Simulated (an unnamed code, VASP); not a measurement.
One calculation of Mn, two programs

```xyz
2
Lattice="-1.3815 1.6806 1.2322 1.6806 -1.3815 1.2322 2.8164 2.8164 -0.6844" Properties=species:S:1:pos:R:3 pbc="T T T"
Mn    4.3693    1.5626    0.5478
Mn    0.9199    2.1956    0.8900
```

Alike in both runs: task single point; functional RPBE; k mesh 16 × 16 × 9; occupations fermi-dirac, width 0.1 eV; no spin polarisation.

```csv
,VASP,unnamed code
version,VASP 6.6.1,unnamed code
potentials or method,"VASP PAW PBE potentials, release 64 (Mn_pv)","plane waves (420 eV) with PAW, scalar-relativistic"
plane-wave cutoff (eV),520,420
valence electrons in the cell,26,30
```

The unnamed code gave:

* pressure (GPa): 0.0

**Question.** Which values does VASP return?

**Answer.** Pressure (GPa): 0.1.

VASP's potentials were made for PBE, not for RPBE. With one functional, cell and mesh, what is left measures potentials, basis and numerics. VASP's potentials hold 26 valence electrons a cell and the unnamed code's 30, so a difference there can come from the potentials and not from the codes.

How long it took:

|  | VASP | unnamed code |
| --- | --- | --- |
| wall time | not given | 5.7 s |
| run on | 1 core | 2 threads |
| processor | Intel Xeon Platinum 8375C (Ice Lake) | Arm Neoverse V2 |
| launch command | `mpirun -np 1 vasp_std > vasp.out` | not recorded |

Each time is that of a single run on a host shared with other jobs, which can slow it. A run may also have computed things that aren't shown. The unnamed code was a development build.
